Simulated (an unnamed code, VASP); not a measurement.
W: VASP beside the unnamed code

The input INCAR:

```
SYSTEM = W
  PREC = Accurate
  ENCUT = 520
  EDIFF = 1E-7
  ISMEAR = -1
  SIGMA = 0.08
  LREAL = .FALSE.
  LASPH = .TRUE.
  NELM = 80
  ALGO = Normal
  ISIF = 2
  LWAVE = .FALSE.
  LCHARG = .FALSE.
  LDIPOL = .TRUE.
  IDIPOL = 3
  DIPOL = 0.5 0.5 0.500
  NBANDS = 28
```

File KPOINTS:

```
Automatic mesh
0
G
  13 13 1
  0 0 0
```

File POSCAR:

```
W
1.0
    3.1348320012      0.0000000000      0.0000000000
    0.0000000000      3.1348320012      0.0000000000
    0.0000000000      0.0000000000     19.1348000000
W
3
Direct
    0.0000000000      0.0000000000      0.4180855823
    0.5000000000      0.5000000000      0.5000000000
    0.0000000000      0.0000000000      0.5819144177
```

Input for the unnamed code:

```yaml
crystal:
  lattice:
    - [3.1348320012, 0.0, 0.0]
    - [0.0, 3.1348320012, 0.0]
    - [0.0, 0.0, 19.1348]
  atoms:
    - { symbol: W, position: [0.0, 0.0, 0.4180855823] }
    - { symbol: W, position: [0.5, 0.5, 0.5] }
    - { symbol: W, position: [0.0, 0.0, 0.5819144177] }
kpoints:
  mp_grid: { grid: [13, 13, 1] }
scf:
  occupations: { method: fermi_dirac, width: 0.08 }
hamiltonian:
  xc: lda
  pseudopotentials: { kind: all_electron, lapw: { basis_error: 0.001 } }
output:
  forces: true
  stress: true
  eigenvalues: true
  populations: true
  dos: { projected: true, de: 0.2, e_range: [-14, 8] }
efield:
  axis: 3
  amplitude: 0
  dipole_correction: true
```

Alike in both runs: task single point; functional LDA; k mesh 13 × 13 × 1; occupations fermi-dirac, width 0.08 eV; no spin polarisation.

```csv
,VASP,unnamed code
version,VASP 6.6.1,unnamed code
potentials or method,"VASP PAW LDA potentials, release 64 (W_sv), cutoff 520 eV","all-electron LAPW, scalar-relativistic"
```

```csv
,VASP,unnamed code,unnamed code less VASP
rms of the force components (eV/Å),0.754,0.795,+0.0410
```

LDA's correlation is that of Perdew and Zunger in VASP and of Perdew and Wang (1992) in the unnamed code. Atom by atom the forces differ by 0.041 eV/Å (rms over components). The unnamed code ran all-electron here, and VASP with PAW potentials.

Spin-orbit coupling is off throughout.

How long it took:

|  | VASP | unnamed code |
| --- | --- | --- |
| wall time | not given | 105 s |
| run on | 1 core | 1 thread |
| processor | AMD EPYC 7R43 (Zen 3) | Intel Xeon 6975P-C (Granite Rapids) |
| launch command | `mpirun -np 1 vasp_std > vasp.out` | `dft run input.yaml --threads 1 --pin off --max-ram 3584MiB --backend cpu --events-out ev --progress --plain --runs-dir out` |

Each time is that of a single run on a shared host, so it is rough. A time includes anything else that the run computed. The unnamed code was a development build.
